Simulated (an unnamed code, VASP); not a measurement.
# CsBr in VASP and in the unnamed code

```
Cs Br
1.0
     4.61957    0.00000    0.00000
     0.00000    4.61957    0.00000
     0.00000    0.00000    4.61957
Cs Br
1 1
Direct
  0.00000 0.00000 0.00000
  0.50000 0.50000 0.50000
```

Alike in both runs: task single point; functional PBEsol; k mesh 4 × 4 × 4; occupations gaussian, width 0.1 eV; no spin polarisation.

|  | VASP | unnamed code |
| --- | --- | --- |
| version | VASP 6.6.1 | unnamed code |
| potentials or method | VASP PAW PBE potentials, release 64 (Cs_sv, Br), cutoff 500 eV | scalar-relativistic, plane waves, PAW |
| valence electrons in the cell | 16 | 16 |

|  | VASP | unnamed code | unnamed code less VASP |
| --- | --- | --- | --- |
| gap on the k mesh at the Fermi level (eV) | 3.62 | 3.62 | +0.006 |
| least direct gap on the mesh (eV) | 3.67 | 3.67 | +0.005 |
| pressure (GPa) | -2.0 | -2.0 | -0.01 |

VASP's potentials were made for PBE, not for PBEsol.

Spin-orbit coupling is off throughout.

Run times:

- unnamed code: 2.4 s of wall time on 1 thread (processor not recorded), started by `dft run input.yaml --threads 1 --pin off --max-ram 1331MiB --backend cpu --events-out ev --progress --plain --runs-dir out`.

Each time is that of a single run on a host shared with other jobs, which can slow it. A time includes anything else that the run computed. The unnamed code was a development build.
